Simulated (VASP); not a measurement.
# LiNbO3 (Cc) in VASP: notebook

LiNbO3 is run at these levels: PBE; tasks: single point.

Program: VASP 6.6.1. These are calculated values, not measurements. Logs are shortened: lines on timing, memory, paths and dates and some standing lists are left out, and cuts for length are marked.

## 1. The cell of the first run

It takes space group Cc (No. 9, monoclinic). The conventional cell has a = 9.047 Å, b = 5.223 Å, c = 5.499 Å, α = 90.00°, β = 123.26°, γ = 90.00°. Within 2.5 Å of Li (site symmetry 1) lie 3 O at 1.92 to 2.06 Å. Within 2.5 Å of Nb (site symmetry 1) lie 6 O at 1.91 to 2.09 Å. Within 2.5 Å of O (site symmetry 1) lie 1 Li at 1.92 Å and 2 Nb at 1.98 to 2.07 Å. O (site symmetry 1) has 2 Nb at 1.91 to 2.09 Å and 1 Li at 1.99 Å within 2.5 Å. Within 2.5 Å of O (site symmetry 1) lie 2 Nb at 1.92 to 2.01 Å and 1 Li at 2.06 Å.

## 2. Single point, PBE (mode 26 (493.0 1/cm) frozen in, largest displacement -0.100 Å)

Contents of INCAR:

```
SYSTEM = LiNbO3
PREC = Accurate ; ENCUT = 520
EDIFF = 1E-6 ; ISMEAR = 0
SIGMA = 0.05 ; LREAL = .False.
LASPH = .True. ; NELM = 60
ALGO = Normal ; ISIF = 2
LWAVE = .False. ; LCHARG = .False.
GGA = PE ; NBANDS = 45
```

Contents of KPOINTS:

```
Automatic mesh
0
Gamma
  6 6 6
  0 0 0
```

Contents of POSCAR:

```
LiNbO3
1.0
    2.6115578418      1.5077836230      4.5982666595
   -2.6115578418      1.5077836230      4.5982666595
    0.0000000000     -3.0155672459      4.5982666595
Li Nb O
2 2 6
Direct
    0.2503068055      0.2498465973      0.2498465973
    0.7503068055      0.7498465973      0.7498465973
    0.0011177394     -0.0025147019      0.0013969626
    0.5011177394      0.5013969626      0.4974852981
    0.1234752485      0.3888965717      0.7464115353
    0.7571769293      0.1180037979      0.3572525615
    0.3627240121      0.7464115353      0.1496478081
    0.8627240121      0.6496478081      0.2464115353
    0.2571769293      0.8572525615      0.6180037979
    0.6234752485      0.2464115353      0.8888965717
```

Potentials or basis: VASP PAW PBE potentials, release 64 (Li_sv, Nb_sv, O).

Run with:

```
cat potpaw_PBE.64/Li_sv/POTCAR potpaw_PBE.64/Nb_sv/POTCAR potpaw_PBE.64/O/POTCAR > POTCAR
mpirun -np 1 vasp_std > vasp.out
```

OUTCAR:

```text
SYSTEM = LiNbO3
   PREC = Accurate
   ENCUT = 520
   EDIFF = 1E-6
   ISMEAR = 0
   LREAL = .False.
   LASPH = .True.
   NELM = 60
   ISIF = 2
   GGA = PE

 ion  position               nearest neighbor table
   1  0.250  0.250  0.250-  10 1.92   9 1.99   8 2.06
   2  0.750  0.750  0.750-   5 1.92   6 1.99   7 2.06
   3  0.001  0.997  0.001-   6 1.91   8 1.92  10 1.98   7 2.01   5 2.07   9 2.09
   4  0.501  0.501  0.497-   9 1.91   7 1.92   5 1.98   8 2.01  10 2.07   6 2.09
   5  0.123  0.389  0.746-   2 1.92   4 1.98   3 2.07
   6  0.757  0.118  0.357-   3 1.91   2 1.99   4 2.09
   7  0.363  0.746  0.150-   4 1.92   3 2.01   2 2.06
   8  0.863  0.650  0.246-   3 1.92   4 2.01   1 2.06
   9  0.257  0.857  0.618-   4 1.91   1 1.99   3 2.09
  10  0.623  0.246  0.889-   1 1.92   3 1.98   4 2.07

  LATTYP: Found a trigonal (rhomboedric) cell.
 ALAT       =     5.4988818942
 COS(alpha) =     0.5488920195

  Lattice vectors:

 A1 = (   2.6115578418,   1.5077836230,   4.5982666595)
 A2 = (  -2.6115578418,   1.5077836230,   4.5982666595)
 A3 = (   0.0000000000,  -3.0155672459,   4.5982666595)

Analysis of symmetry for initial positions (statically):
=====================================================================
 Subroutine PRICEL returns:
 Original cell was already a primitive cell.

 Routine SETGRP: Setting up the symmetry group for a
 trigonal (rhombohedral) supercell.

 Subroutine GETGRP returns: Found  2 space group operations
 (whereof  1 operations were pure point group operations)
 out of a pool of 12 trial point group operations.

The static configuration has the point symmetry C_1 .
 The point group associated with its full space group is C_1h.

Analysis of symmetry for dynamics (positions and initial velocities):
=====================================================================
 Subroutine PRICEL returns:
 Original cell was already a primitive cell.

 Routine SETGRP: Setting up the symmetry group for a
 trigonal (rhombohedral) supercell.

 Subroutine GETGRP returns: Found  2 space group operations
 (whereof  1 operations were pure point group operations)
 out of a pool of 12 trial point group operations.

The dynamic configuration has the point symmetry C_1 .
 The point group associated with its full space group is C_1h.

 Subroutine INISYM returns: Found  2 space group operations
 (whereof  1 operations are pure point group operations),
 and found     1 'primitive' translations

----------------------------------------------------------------------------------------

                                     Primitive cell

  volume of cell :     108.6386

  direct lattice vectors                    reciprocal lattice vectors
     2.611557842  1.507783623  4.598266660     0.191456606  0.110537523  0.072491084
    -2.611557842  1.507783623  4.598266660    -0.191456606  0.110537523  0.072491084
     0.000000000 -3.015567246  4.598266660     0.000000000 -0.221075046  0.072491084

  length of vectors
     5.498881894  5.498881894  5.498881894     0.232656685  0.232656685  0.232656685

  position of ions in fractional coordinates (direct lattice)
     0.250306806  0.249846597  0.249846597
     0.750306806  0.749846597  0.749846597
     0.001117739  0.997485298  0.001396963
     0.501117739  0.501396963  0.497485298
     0.123475249  0.388896572  0.746411535
     0.757176929  0.118003798  0.357252561
     0.362724012  0.746411535  0.149647808
     0.862724012  0.649647808  0.246411535
     0.257176929  0.857252561  0.618003798
     0.623475249  0.246411535  0.888896572

  ion indices of the primitive-cell ions
   primitive index   ion index
                 1           1
                 2           2
                 3           3
                 4           4
                 5           5
                 6           6
                 7           7
                 8           8
                 9           9
                10          10

----------------------------------------------------------------------------------------

 KPOINTS: Automatic mesh

[... 46 lines left out ...]
   LHFCALC =     F    Hartree Fock is set to
   AEXX    =    0.0000 exact exchange contribution
   IVDW    =     0    specifies the selected vdW correction
   LEPSILON=     F    determine dielectric tensor
   LRPA    =     F    only Hartree local field effects (RPA)
 non-spin polarized calculation
 Gauss-broadening in eV      SIGMA  =   0.05
  energy-cutoff  :      520.00
  volume of cell :      108.64
 maximum number of plane-waves:      2952
 NGX is ok and might be reduce to    42
   NGX = 21   NGY = 21   NGZ = 21

 number of electron      67.9999978 magnetization

 Free energy of the ion-electron system (eV)
  ---------------------------------------------------
  ext. energy  EPLUGINS =         0.00000000
  ---------------------------------------------------
  free energy    TOTEN  =       -79.38006298 eV

  energy without entropy =      -79.38006298  energy(sigma->0) =      -79.38006298

 E-fermi :   3.9113     XC(G=0): -10.6791

 val. band max:        3.5946139682   @ k =  -0.1667   0.1667   0.0000
 cond. band min:       6.1139723406   @ k =  -0.0000   0.5000   0.5000
 fundamental gap:      2.5193583723
 Fermi energy:         3.9113255968

 k-point     1 :       0.0000    0.0000    0.0000
  band No.  band energies     occupation
      1     -50.9412      2.00000
      2     -50.9271      2.00000
      3     -39.3942      2.00000
      4     -39.3926      2.00000
      5     -27.1875      2.00000
      6     -27.1605      2.00000
[... 37 lines left out ...]
     44      14.3758      0.00000
     45      14.4158      0.00000

 k-point     2 :       0.1667   -0.0000    0.0000
  band No.  band energies     occupation
      1     -50.9402      2.00000
      2     -50.9280      2.00000
      3     -39.3942      2.00000
      4     -39.3927      2.00000
      5     -27.1777      2.00000
      6     -27.1509      2.00000
[... 1048 lines left out ...]
 k-point    24 :       0.0000    0.5000    0.3333
  band No.  band energies     occupation
      1     -50.9361      2.00000
      2     -50.9320      2.00000
      3     -39.3937      2.00000
      4     -39.3932      2.00000
      5     -27.1918      2.00000
      6     -27.1569      2.00000
[... 37 lines left out ...]
     44      13.3375      0.00000
     45      13.6806      0.00000

 [... further k-points ...]

------------------------ aborting loop because EDIFF is reached ----------------------------------------

  FORCE on cell =-STRESS in cart. coord.  units (eV):
  Direction    XX          YY          ZZ          XY          YZ          ZX
  --------------------------------------------------------------------------------------
  -------------------------------------------------------------------------------------
  Total        0.9071117      1.0267461      1.3260770     -0.1036064     -0.3024695     -0.5238926
  in kB       13.3778797     15.1422209     19.5566857     -1.5279643     -4.4607527     -7.7262502
  external PRESSURE =      16.0255954 kB  Pullay stress =       0.0000000 kB

 VOLUME and BASIS-vectors are now :
 -----------------------------------------------------------------------------
  energy-cutoff  :      520.00
  volume of cell :      108.64
      direct lattice vectors                 reciprocal lattice vectors
     2.611557842  1.507783623  4.598266660     0.191456606  0.110537523  0.072491084
    -2.611557842  1.507783623  4.598266660    -0.191456606  0.110537523  0.072491084
     0.000000000 -3.015567246  4.598266660     0.000000000 -0.221075046  0.072491084

 POSITION                                       TOTAL-FORCE (eV/Angst)
 -----------------------------------------------------------------------------------
      0.00120      0.00069      3.44870        -0.019502     -0.018315     -0.001699
      0.00120      0.00069     10.34610        -0.025613     -0.007732     -0.001699
     -2.60207      1.50146      4.59827        -0.717461      0.622962     -0.015029
     -0.00073      0.01137      6.89740         0.180770     -0.932821     -0.015029
     -0.69316     -1.47831      5.78822         0.944272     -0.413149     -0.523222
      1.66924      0.24226      5.66706        -0.729784     -0.569669      1.223615
     -1.00202      1.22106      5.78822         0.085121      1.135693     -0.683665
      0.55646      1.53726      8.08735         1.026099     -0.494130     -0.683665
     -1.56713     -0.18331      7.96619        -0.858240     -0.347177      1.223615
      0.98472     -1.36893      8.08735         0.114338      1.024338     -0.523222
 -----------------------------------------------------------------------------------
    total drift:                               -0.000808     -0.000467      0.000528

  FREE ENERGIE OF THE ION-ELECTRON SYSTEM (eV)
  ---------------------------------------------------
  free  energy   TOTEN  =       -79.3800629820 eV

  energy  without entropy=      -79.3800629820  energy(sigma->0) =      -79.38006298
```

It took 4.6 min on 1 thread of Intel Xeon 6975P-C (Granite Rapids), shared host; peak memory 0.41 GiB.

What came out:

```yaml
Free_energy: -79.3801 eV
Largest_force: 1.534 eV/Å
Band_gap_on_the_k_mesh: 2.52 eV, indirect (least direct gap 2.67 eV)
```

Forces in eV/Å, atoms in the order of the input:
```
Li  -0.020 -0.018 -0.002
Li  -0.026 -0.008 -0.002
Nb  -0.717  0.623 -0.015
Nb   0.181 -0.933 -0.015
O    0.944 -0.413 -0.523
O   -0.730 -0.570  1.224
O    0.085  1.136 -0.684
O    1.026 -0.494 -0.684
O   -0.858 -0.347  1.224
O    0.114  1.024 -0.523
```

Caveat: the cell differs from its parent crystal (mode 26 (493.0 1/cm) frozen in, largest displacement -0.100 Å); the cutoff is under 1.25 times the usual one of these potentials, so pressure, stress and relaxed cells hold a basis-set (Pulay) error; forces of over 1 eV/Å act on the atoms, so gaps and moduli don't describe the material at rest. A k mesh can miss the band edges.

## 3. Single point, PBE (mode 26 (493.0 1/cm) frozen in, largest displacement +0.050 Å)

Contents of INCAR:

```
SYSTEM = LiNbO3
PREC     = Accurate       ! precision mode
ENCUT    = 520            ! plane-wave cutoff, eV
EDIFF    = 1E-6           ! SCF threshold, eV
ISMEAR   = 0              ! smearing method
SIGMA    = 0.05           ! smearing width, eV
LREAL    = .FALSE.        ! projectors in reciprocal space
LASPH    = .TRUE.         ! aspherical terms in the spheres
NELM     = 60             ! most SCF steps
ALGO     = Normal         ! electronic algorithm
ISIF     = 2              ! what is computed and relaxed
LWAVE    = .FALSE.        ! write WAVECAR
LCHARG   = .FALSE.        ! write CHGCAR
GGA      = PE             ! functional
NBANDS   = 45             ! bands
```

Contents of KPOINTS:

```
regular mesh
0
G
  6 6 6
  0 0 0
```

Contents of POSCAR:

```
LiNbO3
1.0
    2.6115578418      1.5077836230      4.5982666595
   -2.6115578418      1.5077836230      4.5982666595
    0.0000000000     -3.0155672459      4.5982666595
Li Nb O
2 2 6
Direct
    0.2498465973      0.2500767014      0.2500767014
    0.7498465973      0.7500767014      0.7500767014
   -0.0005588697      0.0012573510     -0.0006984813
    0.4994411303      0.4993015187      0.5012573510
    0.1338258030      0.3599882868      0.7517942323
    0.7464115353      0.1365615283      0.3758102919
    0.3730745666      0.7517942323      0.1207395232
    0.8730745666      0.6207395232      0.2517942323
    0.2464115353      0.8758102919      0.6365615283
    0.6338258030      0.2517942323      0.8599882868
```

Potentials or basis: VASP PAW PBE potentials, release 64 (Li_sv, Nb_sv, O).

Run with:

```
cat potpaw_PBE.64/Li_sv/POTCAR potpaw_PBE.64/Nb_sv/POTCAR potpaw_PBE.64/O/POTCAR > POTCAR
mpirun -np 1 vasp_std > vasp.out
```

Run time: 5.8 min. Hardware: 1 thread of Intel Xeon 6975P-C (Granite Rapids), shared host; peak memory 0.42 GiB.

It converged, with:

- Free energy: -79.6561 eV
- Largest force: 0.726 eV/Å
- Band gap on the k mesh: 2.50 eV, indirect (least direct gap 2.63 eV)

Forces in eV/Å, atoms in the order of the input:
```
Li   0.009  0.004  0.000
Li   0.008  0.006  0.000
Nb   0.384 -0.271  0.002
Nb  -0.043  0.468  0.002
O   -0.487  0.224  0.311
O    0.381  0.200 -0.585
O   -0.070 -0.531  0.272
O   -0.495  0.204  0.272
O    0.363  0.230 -0.585
O   -0.049 -0.533  0.311
```

Levels at points of the mesh, in eV from the valence-band top:
```csv
k point,band 31,band 32,band 33,band 34,band 35,band 36,band 37,band 38
"(0.00, 0.00, 0.00)",-0.24,-0.21,-0.21,-0.08,2.55,2.55,2.72,4.61
"(0.50, 0.00, 0.00)",-0.31,-0.31,-0.21,-0.21,4.02,4.02,4.16,4.16
"(0.00, 0.50, 0.00)",-0.36,-0.29,-0.22,-0.18,3.96,4.03,4.14,4.22
"(0.50, 0.50, 0.00)",-0.95,-0.44,-0.32,-0.26,2.51,3.57,3.92,4.30
"(0.00, 0.50, 0.50)",-0.99,-0.42,-0.31,-0.26,2.50,3.57,3.92,4.30
"(0.50, 0.50, 0.50)",-0.36,-0.36,-0.25,-0.25,4.11,4.11,4.32,4.32
```

Caveat: the cell differs from its parent crystal (mode 26 (493.0 1/cm) frozen in, largest displacement +0.050 Å); the cutoff is under 1.25 times the usual one of these potentials, so pressure, stress and relaxed cells hold a basis-set (Pulay) error. A k mesh can miss the band edges.

## 4. Single point, PBE (mode 26 (493.0 1/cm) frozen in, largest displacement +0.075 Å)

Contents of INCAR:

```
PREC     = Accurate       # precision mode
ENCUT    = 520            # plane-wave cutoff, eV
EDIFF    = 1E-7           # SCF threshold, eV
ISMEAR   = 0              # smearing method
SIGMA    = 0.05           # smearing width, eV
LREAL    = False          # projectors in reciprocal space
LASPH    = True           # aspherical terms in the spheres
NELM     = 100            # most SCF steps
ALGO     = Normal         # electronic algorithm
ISIF     = 2              # what is computed and relaxed
LWAVE    = False          # write WAVECAR
LCHARG   = False          # write CHGCAR
GGA      = PE             # functional
NBANDS   = 45             # bands
```

Contents of KPOINTS:

```
regular mesh
0
Gamma
  6 6 6
```

Contents of POSCAR:

```
LiNbO3
1.0
    2.6115578418      1.5077836230      4.5982666595
   -2.6115578418      1.5077836230      4.5982666595
    0.0000000000     -3.0155672459      4.5982666595
Li Nb O
2 2 6
Direct
    0.2497698959      0.2501150520      0.2501150520
    0.7497698959      0.7501150520      0.7501150520
   -0.0008383045      0.0018860265     -0.0010477219
    0.4991616955      0.4989522781      0.5018860265
    0.1355508954      0.3551702394      0.7526913485
    0.7446173030      0.1396544834      0.3789032470
    0.3747996590      0.7526913485      0.1159214758
    0.8747996590      0.6159214758      0.2526913485
    0.2446173030      0.8789032470      0.6396544834
    0.6355508954      0.2526913485      0.8551702394
```

Run with:

```
cat potpaw_PBE.64/Li_sv/POTCAR potpaw_PBE.64/Nb_sv/POTCAR potpaw_PBE.64/O/POTCAR > POTCAR
mpirun -np 1 vasp_std > vasp.out
```

It took 9.1 min on 1 thread of Intel Xeon Platinum 8488C (Sapphire Rapids), shared host; peak memory 0.41 GiB.

It converged, with:

* Free energy: -79.5422 eV
* Largest force: 1.115 eV/Å
* Band gap on the k mesh: 2.51 eV, indirect (least direct gap 2.65 eV)

Forces in eV/Å, atoms in the order of the input:
```
Li   0.016  0.006  0.001
Li   0.013  0.011  0.001
Nb   0.560 -0.432  0.006
Nb  -0.095  0.701  0.006
O   -0.752  0.351  0.488
O    0.605  0.276 -0.895
O   -0.096 -0.779  0.399
O   -0.723  0.307  0.399
O    0.542  0.386 -0.895
O   -0.071 -0.827  0.488
```

Levels at points of the mesh, in eV from the valence-band top:
```
           k point  band 31  band 32  band 33  band 34  band 35  band 36  band 37  band 38
(0.00, 0.00, 0.00)    -0.25    -0.22    -0.21    -0.09     2.56     2.57     2.73     4.60
(0.50, 0.00, 0.00)    -0.34    -0.34    -0.19    -0.19     3.97     3.97     4.17     4.17
(0.00, 0.50, 0.00)    -0.41    -0.32    -0.22    -0.15     3.89     4.00     4.16     4.22
(0.50, 0.50, 0.00)    -0.92    -0.46    -0.32    -0.26     2.53     3.58     3.92     4.30
(0.00, 0.50, 0.50)    -1.00    -0.41    -0.32    -0.25     2.51     3.57     3.93     4.30
(0.50, 0.50, 0.50)    -0.39    -0.39    -0.23    -0.23     4.08     4.08     4.30     4.30
```

Caveat: the cell differs from its parent crystal (mode 26 (493.0 1/cm) frozen in, largest displacement +0.075 Å); the cutoff is under 1.25 times the usual one of these potentials, so pressure, stress and relaxed cells hold a basis-set (Pulay) error; forces of over 1 eV/Å act on the atoms, so gaps and moduli don't describe the material at rest. A k mesh can miss the band edges.

## 5. Single point, PBE (mode 26 (493.0 1/cm) frozen in, largest displacement +0.025 Å)

Contents of INCAR:

```
  PREC = Accurate
  ENCUT = 520
  EDIFF = 1E-6
  ISMEAR = 0
  SIGMA = 0.05
  LREAL = F
  LASPH = T
  NELM = 60
  ALGO = Normal
  ISIF = 2
  LWAVE = F
  LCHARG = T
  GGA = PE
  LELF = T
  LVHAR = T
  NBANDS = 45
```

Contents of KPOINTS:

```
Automatic mesh
0
Gamma
  6 6 6
```

Contents of POSCAR:

```
LiNbO3
1.0
    2.6115578418      1.5077836230      4.5982666595
   -2.6115578418      1.5077836230      4.5982666595
    0.0000000000     -3.0155672459      4.5982666595
Li Nb O
2 2 6
Direct
    0.2499232986      0.2500383507      0.2500383507
    0.7499232986      0.7500383507      0.7500383507
   -0.0002794348      0.0006286755     -0.0003492406
    0.4997205652      0.4996507594      0.5006286755
    0.1321007106      0.3648063343      0.7508971162
    0.7482057677      0.1334685733      0.3727173369
    0.3713494742      0.7508971162      0.1255575707
    0.8713494742      0.6255575707      0.2508971162
    0.2482057677      0.8727173369      0.6334685733
    0.6321007106      0.2508971162      0.8648063343
```

Run with:

```
cat potpaw_PBE.64/Li_sv/POTCAR potpaw_PBE.64/Nb_sv/POTCAR potpaw_PBE.64/O/POTCAR > POTCAR
mpirun -np 1 vasp_std > vasp.out
```

Run time: 8 min. Hardware: 1 thread of Intel Xeon Platinum 8488C (Sapphire Rapids), shared host; peak memory 0.42 GiB.

The run converged. Its results:

| Property | Result |
| --- | --- |
| Free energy | -79.7238 eV |
| Largest force | 0.358 eV/Å |
| Band gap on the k mesh | 2.49 eV, indirect (least direct gap 2.62 eV) |

Forces in eV/Å, atoms in the order of the input:
```
Li   0.004  0.002  0.000
Li   0.004  0.003  0.000
Nb   0.195 -0.131  0.000
Nb  -0.016  0.234  0.000
O   -0.230  0.108  0.150
O    0.178  0.114 -0.290
O   -0.041 -0.277  0.140
O   -0.260  0.103  0.140
O    0.188  0.097 -0.290
O   -0.022 -0.253  0.150
```

Levels at points of the mesh, in eV from the valence-band top:
```tsv
k point	band 32	band 33	band 34	band 35	band 36	band 37
(0.00, 0.00, 0.00)	-0.21	-0.20	-0.08	2.54	2.54	2.71
(0.50, 0.00, 0.00)	-0.29	-0.22	-0.22	4.06	4.06	4.14
(0.00, 0.50, 0.00)	-0.27	-0.23	-0.21	4.03	4.07	4.12
(0.50, 0.50, 0.00)	-0.42	-0.31	-0.26	2.49	3.57	3.92
(0.00, 0.50, 0.50)	-0.42	-0.31	-0.26	2.49	3.57	3.92
(0.50, 0.50, 0.50)	-0.33	-0.27	-0.27	4.13	4.13	4.35
```

Caveat: the cell differs from its parent crystal (mode 26 (493.0 1/cm) frozen in, largest displacement +0.025 Å); the cutoff is under 1.25 times the usual one of these potentials, so pressure, stress and relaxed cells hold a basis-set (Pulay) error. A k mesh can miss the band edges.
